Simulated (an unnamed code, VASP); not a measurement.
Al3BN2 in VASP and in the unnamed code

File INCAR:

```
SYSTEM = Al3BN2
PREC     = Accurate       ! precision mode
ENCUT    = 600            ! plane-wave cutoff, eV
EDIFF    = 1E-7           ! SCF threshold, eV
ISMEAR   = 0              ! smearing method
SIGMA    = 0.15           ! smearing width, eV
LREAL    = .False.        ! projectors in reciprocal space
LASPH    = .True.         ! aspherical terms in the spheres
NELM     = 120            ! most SCF steps
ALGO     = Normal         ! electronic algorithm
ISIF     = 3              ! what is computed and relaxed
LWAVE    = .False.        ! write WAVECAR
LCHARG   = .False.        ! write CHGCAR
GGA      = PE             ! functional
IBRION   = 2              ! ionic algorithm
NSW      = 36             ! ionic steps
EDIFFG   = -0.08          ! ionic threshold
GGA_COMPAT= .False.      
NELMIN   = 4
```

KPOINTS

```
regular mesh
0
Gamma
  3 3 3
  0 0 0
```

The input POSCAR:

```
Al3BN2
1.0
    4.9217518800      0.0000000000      0.0000000000
   -2.4608759400      4.2623621600      0.0000000000
    0.0000000000      0.0000000000      3.6351154300
Al B N
3 1 2
Direct
    0.0000000000      0.5000000000      0.9950230700
    0.5000000000      0.0000000000      0.9950230700
    0.5000000000      0.5000000000      0.9950230700
    0.0000000000      0.0000000000      0.1926302600
    0.6666666700      0.3333333300      0.4961477200
    0.3333333300      0.6666666700      0.4961477200
```

Input for the unnamed code:

```yaml
crystal:
  lattice:
    - [4.92175188, 0.0, 0.0]
    - [-2.46087594, 4.26236216, 0.0]
    - [0.0, 0.0, 3.63511543]
  atoms:
    - { symbol: Al, position: [0.0, 0.5, 0.99502307] }
    - { symbol: Al, position: [0.5, 0.0, 0.99502307] }
    - { symbol: Al, position: [0.5, 0.5, 0.99502307] }
    - { symbol: B, position: [0.0, 0.0, 0.19263026] }
    - { symbol: "N", position: [0.66666667, 0.33333333, 0.49614772] }
    - { symbol: "N", position: [0.33333333, 0.66666667, 0.49614772] }
basis:
  ecutwfc: 420
kpoints:
  mp_grid: { grid: [3, 3, 3] }
hamiltonian:
  xc: pbe
scf:
  occupations: { method: gaussian, width: 0.15 }
  lower_state_search: "off"
output:
  forces: true
  stress: true
  eigenvalues: true
relax:
  adjacent_minimum: "off"
  f_tol: 0.08
  max_steps: 16
  cell: { stress_tol: 0.8 }
```

Change from the starting cell: species swapped into the NaSn2Pd3 type (P6mm, No. 183).

Alike in both runs: task relaxation of cell and atoms; functional PBE; k mesh 3 × 3 × 3; occupations gaussian, width 0.15 eV; no spin polarisation.

|  | VASP | unnamed code |
| --- | --- | --- |
| version | VASP 6.6.1 | unnamed code |
| potentials or method | VASP PAW PBE potentials, release 64 (Al, B, N), cutoff 600 eV | scalar-relativistic, plane waves, PAW |
| valence electrons in the cell | 22 | 22 |

|  | VASP | unnamed code | unnamed code less VASP |
| --- | --- | --- | --- |
| gap on the k mesh at the Fermi level, each at its own relaxed structure (eV) | 0.21 | 0.19 | -0.020 |
| relaxed volume (Å³/atom) | 10.37 | 10.36 | -0.018 |
| relaxed length of the cell vector where the two differ most in proportion (Å) | 5.119 | 5.110 | -0.0086 |

The k mesh is coarse, so the values compare programs but aren't converged. Noted on VASP's run: the volume moved by over 15 %.

Run times:

- unnamed code: 24 s of wall time on 1 thread of an Intel Xeon at 2.5 GHz (Skylake/Cascade Lake), started by `dft run input.yaml --threads 1 --pin off --max-ram 2560MiB --backend cpu --events-out ev --progress --plain --runs-dir out`.

Each time is that of a single run on a host shared with other jobs, which can slow it. The unnamed code's time covers its whole relaxation, of 9 steps. The unnamed code was a development build. These times show the scale of the cost.
